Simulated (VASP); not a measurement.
Runs of VASP 6.6.1 on TiAl. The structure is that of space group Pm-3m (No. 221), or close to it. The cells are those of the table. 

```csv
cell,k mesh,cutoff (eV),smearing,gap on the mesh (eV),pressure (GPa)
"a = 3.184 Å, 2 atoms",16 × 16 × 16,520,gaussian 0.15 eV,none,-2.8
"a = 3.111, b = 3.111, c = 3.335 Å, 2 atoms",16 × 16 × 16,520,gaussian 0.15 eV,none,-2.8
"a = 3.070 Å, 2 atoms",24 × 24 × 24,550,methfessel-paxton 0.005 eV,none,11.6
"a = 3.138, b = 3.138, c = 3.364 Å, 2 atoms",16 × 16 × 16,520,gaussian 0.15 eV,none,-5.4
"a = 3.259, b = 3.259, c = 3.040 Å, 2 atoms",16 × 16 × 16,520,gaussian 0.15 eV,none,-2.7
"a = 3.070 Å, 2 atoms",16 × 16 × 16,550,methfessel-paxton 0.005 eV,none,11.6
"a = 3.142, b = 3.142, c = 2.930 Å, 2 atoms",16 × 16 × 16,520,gaussian 0.15 eV,none,(a)
```

Alike in all rows: task single point; level PBEsol; potentials or basis VASP PAW PBE potentials, release 64 (Ti_sv, Al); no spin polarisation.

**Question.** Estimate the missing entries.

**Answer.** (a) 11.9.

Caveats: the PAW data sets were made with another functional, which shifts forces and pressure a little; the cell stands under pressure (at least some runs); the stress differs along the axes, from -5 to 1 GPa (at least some runs); the stress differs along the axes, from -7 to -2 GPa (at least some runs).

A gap of «none» marks levels without a gap at the run's occupations.

Timing: 7 timed runs behind this (PBEsol single point; inputs of 2 atoms) needed 17 to 94 s of wall time each (median 75 s), on one MPI rank of Intel Xeon 6975P-C (Granite Rapids) or Intel Xeon 8481C. Launch command: `mpirun -np 1 vasp_std > vasp.out`. The hosts were shared, so the times are rough.
